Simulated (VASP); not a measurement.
BPWS2 (an interface model): single point with PBEsol+D4

The system is BPWS2 (an interface model).

```
S W B P
1.0
     3.13074    0.00000    0.00000
    -1.56537    2.71130    0.00000
     0.00000    0.00000   21.34000
S W B P
2 1 1 1
Direct
  0.66667 0.33333 0.35294
  0.66667 0.33333 0.50014
  0.33333 0.66667 0.42655
  0.33333 0.66667 0.64698
  0.00000 0.00000 0.64555
```

| Item | Value |
| --- | --- |
| Program | VASP 6.6.1 |
| Task | single point |
| Functional | PBEsol |
| Dispersion | D4 |
| Potentials or basis | VASP PAW PBE potentials, release 64 (S, W_sv, B, P) |
| Cutoff | 420 eV |
| k mesh | 12 × 12 × 1 |
| Occupations | gaussian, width 0.04 eV |
| Spin | no spin polarisation |
| Dipole correction | yes |
| Further INCAR settings | ALGO = Normal; EDIFF = 1e-06; NBANDS = 25; NELMDL = -8 |

```json
{"Largest force": "0.014 eV/Å", "Band gap on the k mesh": "0.73 eV", "Dispersion energy per atom": "-0.177 eV"}
```

Forces on the atoms (eV/Å):
```
S    0.000  0.000 -0.014
S    0.000  0.000  0.013
W    0.000  0.000 -0.002
B    0.000  0.000 -0.002
P    0.000  0.000  0.005
```

Levels at points of the mesh, in eV from the valence-band top:
```csv
k point,band 15,band 16,band 17,band 18,band 19,band 20
"(0.00, 0.00, 0.00)",-1.59,-1.59,-0.47,2.63,2.63,2.79
"(0.50, 0.00, 0.00)",-1.55,-1.47,-1.15,1.44,2.70,2.98
```

It took 2.3 min on 1 thread of Intel Xeon 8481C, on a shared host, peak memory 0.31 GiB.

Caveat: the PAW data sets were made with another functional, which shifts forces and pressure a little; spin-orbit coupling is left out, which moves the levels of the heavy elements.
